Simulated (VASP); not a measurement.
# CsBa3C3 (Pm-3m) in VASP: relaxation of cell and atoms with PBE

Aim: the relaxation of cell and atoms of CsBa3C3 with PBE.

Everything below comes from runs of VASP 6.6.1. Logs are shortened: lines on timing, memory, paths and dates and some standing lists are left out, and cuts for length are marked.

**1. The cell of the first run**

The structure is cubic, space group Pm-3m (No. 221). Conventional cell: a = 5.921 Å, b = 5.921 Å, c = 5.921 Å, α = 90.00°, β = 90.00°, γ = 90.00°. Cs (site symmetry m-3m) has 6 Ba at 2.96 Å within 3.9 Å. Ba (site symmetry 4/mmm) has 2 Cs at 2.96 Å and 4 C at 2.96 Å within 3.9 Å. C (site symmetry 4/mmm) has 4 Ba at 2.96 Å within 3.9 Å.

The cell was built from a structure type or drawn by symmetry, and may not be a known phase.

**2. Relaxation of cell and atoms, PBE**

INCAR reads:

```
ALGO = Fast
EDIFF = 1E-6
EDIFFG = -0.04
ENCUT = 600
GGA = PE
IBRION = 2
ISIF = 3
ISMEAR = 0
LASPH = True
LCHARG = False
LREAL = False
LWAVE = False
NELM = 100
NSW = 90
PREC = Accurate
SIGMA = 0.1
```

KPOINTS reads:

```
k-points
0
Gamma
  4 4 4
```

POSCAR reads:

```
CsBa3C3
1.0
    5.9208238900      0.0000000000      0.0000000000
    0.0000000000      5.9208238900      0.0000000000
    0.0000000000      0.0000000000      5.9208238900
Cs Ba C
1 3 3
Direct
    0.0000000000      0.0000000000      0.0000000000
    0.5000000000      0.0000000000      0.0000000000
    0.0000000000      0.5000000000      0.0000000000
    0.0000000000      0.0000000000      0.5000000000
    0.0000000000      0.5000000000      0.5000000000
    0.5000000000      0.0000000000      0.5000000000
    0.5000000000      0.5000000000      0.0000000000
```

Potentials or basis: VASP PAW PBE potentials, release 64 (Cs_sv, Ba_sv, C).

The run is started by

```bash
$ cat potpaw_PBE.64/Cs_sv/POTCAR potpaw_PBE.64/Ba_sv/POTCAR potpaw_PBE.64/C/POTCAR > POTCAR
$ mpirun -np 1 vasp_std > vasp.out
```

OUTCAR:

```text
EDIFF = 1E-6
   EDIFFG = -0.04
   ENCUT = 600
   GGA = PE
   IBRION = 2
   ISIF = 3
   ISMEAR = 0
   LASPH = True
   LREAL = False
   NELM = 100
   NSW = 90
   PREC = Accurate

 ion  position               nearest neighbor table
   1  0.000  0.000  0.000-   2 2.96   3 2.96   4 2.96   4 2.96   3 2.96   2 2.96
   2  0.500  0.000  0.000-   1 2.96   6 2.96   7 2.96   6 2.96   7 2.96   1 2.96   3 4.19   3 4.19
                             4 4.19   4 4.19   3 4.19   4 4.19   4 4.19   3 4.19
   3  0.000  0.500  0.000-   1 2.96   5 2.96   7 2.96   5 2.96   1 2.96   7 2.96   2 4.19   4 4.19
                             2 4.19   4 4.19   4 4.19   2 4.19   4 4.19   2 4.19
   4  0.000  0.000  0.500-   1 2.96   5 2.96   6 2.96   1 2.96   5 2.96   6 2.96   2 4.19   3 4.19
                             3 4.19   3 4.19   3 4.19   2 4.19   2 4.19   2 4.19
   5  0.000  0.500  0.500-   3 2.96   4 2.96   3 2.96   4 2.96
   6  0.500  0.000  0.500-   2 2.96   4 2.96   2 2.96   4 2.96
   7  0.500  0.500  0.000-   2 2.96   3 2.96   2 2.96   3 2.96

  LATTYP: Found a simple cubic cell.
 ALAT       =     5.9208238900

  Lattice vectors:

 A1 = (   5.9208238900,   0.0000000000,   0.0000000000)
 A2 = (   0.0000000000,   5.9208238900,   0.0000000000)
 A3 = (   0.0000000000,   0.0000000000,   5.9208238900)

Analysis of symmetry for initial positions (statically):
=====================================================================
 Subroutine PRICEL returns:
 Original cell was already a primitive cell.

 Routine SETGRP: Setting up the symmetry group for a
 simple cubic supercell.

 Subroutine GETGRP returns: Found 48 space group operations
 (whereof 48 operations were pure point group operations)
 out of a pool of 48 trial point group operations.

The static configuration has the point symmetry O_h .

Analysis of symmetry for dynamics (positions and initial velocities):
=====================================================================
 Subroutine PRICEL returns:
 Original cell was already a primitive cell.

 Routine SETGRP: Setting up the symmetry group for a
 simple cubic supercell.

 Subroutine GETGRP returns: Found 48 space group operations
 (whereof 48 operations were pure point group operations)
 out of a pool of 48 trial point group operations.

The dynamic configuration has the point symmetry O_h .

 Subroutine INISYM returns: Found 48 space group operations
 (whereof 48 operations are pure point group operations),
 and found     1 'primitive' translations

----------------------------------------------------------------------------------------

                                     Primitive cell

  volume of cell :     207.5613

  direct lattice vectors                    reciprocal lattice vectors
     5.920823890  0.000000000  0.000000000     0.168895414  0.000000000  0.000000000
     0.000000000  5.920823890  0.000000000     0.000000000  0.168895414  0.000000000
     0.000000000  0.000000000  5.920823890     0.000000000  0.000000000  0.168895414

  length of vectors
     5.920823890  5.920823890  5.920823890     0.168895414  0.168895414  0.168895414

  position of ions in fractional coordinates (direct lattice)
     0.000000000  0.000000000  0.000000000
     0.500000000  0.000000000  0.000000000
     0.000000000  0.500000000  0.000000000
     0.000000000  0.000000000  0.500000000
     0.000000000  0.500000000  0.500000000
     0.500000000  0.000000000  0.500000000
     0.500000000  0.500000000  0.000000000

  ion indices of the primitive-cell ions
   primitive index   ion index
                 1           1
                 2           2
                 3           3
                 4           4
                 5           5
                 6           6
                 7           7

----------------------------------------------------------------------------------------

 KPOINTS: k-points

Automatic generation of k-mesh.
 Grid dimensions read from file:
 generate k-points for:    4    4    4

 Generating k-lattice:

  Cartesian coordinates                     Fractional coordinates (reciprocal lattice)
     0.042223853  0.000000000  0.000000000     0.250000000  0.000000000  0.000000000
     0.000000000  0.042223853  0.000000000     0.000000000  0.250000000  0.000000000
     0.000000000  0.000000000  0.042223853     0.000000000  0.000000000  0.250000000

  Length of vectors
     0.042223853  0.042223853  0.042223853

  Shift w.r.t. Gamma in fractional coordinates (k-lattice)
     0.000000000  0.000000000  0.000000000

 Subroutine IBZKPT returns following result:
 ===========================================

 Found     10 irreducible k-points:

 Following reciprocal coordinates:
            Coordinates               Weight
  0.000000  0.000000  0.000000      1.000000
  0.250000  0.000000  0.000000      6.000000
  0.500000  0.000000  0.000000      3.000000
  0.250000  0.250000  0.000000     12.000000
  0.500000  0.250000  0.000000     12.000000
  0.500000  0.500000  0.000000      3.000000
  0.250000  0.250000  0.250000      8.000000
  0.500000  0.250000  0.250000     12.000000
  0.500000  0.500000  0.250000      6.000000
  0.500000  0.500000  0.500000      1.000000
   k-points           NKPTS =     10   k-points in BZ     NKDIM =     10   number of bands    NBANDS=     30
   number of dos      NEDOS =    301   number of ions     NIONS =      7
   total plane-waves  NPLWV = 110592
   dimension x,y,z NGX =    48 NGY =   48 NGZ =   48
   dimension x,y,z NGXF=    96 NGYF=   96 NGZF=   96
   ions per type =               1   3   3
   NGX,Y,Z   is equivalent  to a cutoff of  13.48, 13.48, 13.48 a.u.
   NGXF,Y,Z  is equivalent  to a cutoff of  26.96, 26.96, 26.96 a.u.
 SYSTEM =  unknown system
   PREC   = accura    normal or accurate (medium, high low for compatibility)
   ISTART =      0    job   : 0-new  1-cont  2-samecut
   ICHARG =      2    charge: 1-file 2-atom 10-const
   ISPIN  =      1    spin polarized calculation?
   LNONCOLLINEAR =      F non collinear calculations
   LSORBIT =      F    spin-orbit coupling
   LASPH  =      T    aspherical Exc in radial PAW
   ENCUT  =  600.0 eV  44.10 Ry    6.64 a.u.  11.83 11.83 11.83*2*pi/ulx,y,z
   NELM   =    100;   NELMIN=  2; NELMDL= -5     # of ELM steps
   EDIFF  = 0.1E-05   stopping-criterion for ELM
   LREAL  =      F    real-space projection
   EDIFFG = -.4E-01   stopping-criterion for IOM
   NSW    =     90    number of steps for IOM
   IBRION =      2    ionic relax: 0-MD 1-quasi-New 2-CG
   NFREE  =      1    steps in history (QN), initial steepest desc. (CG)
   ISIF   =      3    stress and relaxation
   ISYM   =      2    0-nonsym 1-usesym 2-fastsym
   POTIM  = 0.5000    time-step for ionic-motion
   TEBEG  =    0.0;   TEEND  =   0.0 temperature during run
   PSTRESS=    0.0 pullay stress
   NELECT =      51.0000    total number of electrons
   NUPDOWN=      -1.0000    fix difference up-down
   EMIN   =  10.00;   EMAX   =-10.00  energy-range for DOS
   EFERMI =   0.00;   METHOD = LEGACY
   ISMEAR =     0;   SIGMA  =   0.10  broadening in eV -4-tet -1-fermi 0-gaus
   EFERMI_NEDOS =   21; number of points for ismear=-14 and -15
   IALGO  =     68    algorithm
   IMIX   =      4    mixing-type and parameters
     AMIX     =   0.40;   BMIX     =  1.00
     AMIX_MAG =   1.60;   BMIX_MAG =  1.00
  volume/ion in A,a.u.               =      29.65       200.10
  Fermi-wavevector in a.u.,A,eV,Ry     =   1.025375  1.937678 14.305084  1.051394
  Thomas-Fermi vector in A             =   2.159212
   LORBIT       =      0    0 simple, 1 ext, 2 COOP (PROOUT), +10 PAW based schemes
   GGA     = PE    functional components
   LHFCALC =     F    Hartree Fock is set to
   AEXX    =    0.0000 exact exchange contribution
   IVDW    =     0    specifies the selected vdW correction
   LEPSILON=     F    determine dielectric tensor
   LRPA    =     F    only Hartree local field effects (RPA)
 conjugate gradient relaxation of ions
 non-spin polarized calculation
 RMM-DIIS sequential band-by-band and
 Gauss-broadening in eV      SIGMA  =   0.10
  energy-cutoff  :      600.00
  volume of cell :      207.56
 maximum number of plane-waves:      6968
 NGX is ok and might be reduce to    48
   NGX = 23   NGY = 23   NGZ = 23

--------------------------------------- Ionic step        1  -------------------------------------------

 number of electron      51.0000003 magnetization

 Free energy of the ion-electron system (eV)
  ---------------------------------------------------
  ext. energy  EPLUGINS =         0.00000000
  ---------------------------------------------------
  free energy    TOTEN  =       -16.86870649 eV

  energy without entropy =      -16.83747567  energy(sigma->0) =      -16.85309108

------------------------ aborting loop because EDIFF is reached ----------------------------------------

  FORCE on cell =-STRESS in cart. coord.  units (eV):
  Direction    XX          YY          ZZ          XY          YZ          ZX
  --------------------------------------------------------------------------------------
  -------------------------------------------------------------------------------------
  Total        8.2252863      8.2252863      8.2252863     -0.0000000      0.0000000      0.0000000
  in kB       63.4914399     63.4914399     63.4914399     -0.0000000      0.0000000      0.0000000
  external PRESSURE =      63.4914399 kB  Pullay stress =       0.0000000 kB
[... 67 lines left out ...]
  energy  without entropy=      -17.4339436727  energy(sigma->0) =      -17.45136087

--------------------------------------- Ionic step        3  -------------------------------------------

 number of electron      51.0000004 magnetization

 Free energy of the ion-electron system (eV)
  ---------------------------------------------------
  ext. energy  EPLUGINS =         0.00000000
  ---------------------------------------------------
  free energy    TOTEN  =       -17.46993974 eV

  energy without entropy =      -17.43525398  energy(sigma->0) =      -17.45259686

 E-fermi :   1.1898     XC(G=0):  -8.0496

 val. band max:        1.1879490708   @ k =   0.2500   0.2500   0.0000
 cond. band min:       1.2188398469   @ k =   0.0000   0.0000   0.0000
 fundamental gap:      0.0308907761
 Fermi energy:         1.1898099044

 k-point     1 :       0.0000    0.0000    0.0000
  band No.  band energies     occupation
      1     -26.5724      2.00000
      2     -26.4206      2.00000
      3     -26.4206      2.00000
      4     -23.0570      2.00000
      5     -13.3274      2.00000
      6     -13.3274      2.00000
[... 353 lines left out ...]
  FREE ENERGIE OF THE ION-ELECTRON SYSTEM (eV)
  ---------------------------------------------------
  free  energy   TOTEN  =       -17.4699397403 eV

  energy  without entropy=      -17.4352539802  energy(sigma->0) =      -17.45259686

 reached required accuracy - stopping structural energy minimisation
```

Run time: 7.1 min. Hardware: 1 thread of Intel Xeon Platinum 8488C (Sapphire Rapids), shared host; peak memory 0.38 GiB.

Results:

- Free energy: -17.4699 eV
- Relaxed volume: 34.69 Å³/atom
- Relaxed cell: a = 6.239 Å, b = 6.239 Å, c = 6.239 Å, α = 90.00°, β = 90.00°, γ = 90.00°
- Space group after relaxing (to 0.1 Å): Pm-3m (No. 221)
- Energy gained by relaxing: 85.9 meV/atom
- Ionic steps: 3
- Pressure after relaxing: 0.0 GPa
- Band gap on the k mesh: zero (an odd number of electrons rules out a gap without spin polarisation)

The path:
```csv
step,energy change (eV),largest force (eV/Å),pressure (GPa),volume (Å³)
1,0.0000,0.0000,6.35,207.56
2,-0.6001,0.0000,-0.21,244.90
3,-0.6012,0.0000,0.02,242.85
```

Final structure:
```cif
data_structure
_symmetry_space_group_name_H-M 'P 1'
_symmetry_Int_Tables_number 1
_cell_length_a 6.2390
_cell_length_b 6.2390
_cell_length_c 6.2390
_cell_angle_alpha 90.000
_cell_angle_beta 90.000
_cell_angle_gamma 90.000
_cell_volume 242.85
loop_
_atom_site_label
_atom_site_type_symbol
_atom_site_fract_x
_atom_site_fract_y
_atom_site_fract_z
_atom_site_occupancy
Cs1 Cs 0.00000 0.00000 0.00000 1
Ba1 Ba 0.50000 0.00000 0.00000 1
Ba2 Ba 0.00000 0.50000 0.00000 1
Ba3 Ba 0.00000 0.00000 0.50000 1
C1 C 0.00000 0.50000 0.50000 1
C2 C 0.50000 0.00000 0.50000 1
C3 C 0.50000 0.50000 0.00000 1
```

Caveat: the volume moved by over 15 % at a fixed basis, so the end points are rough; spin-orbit coupling is left out, which moves the levels of the heavy elements.
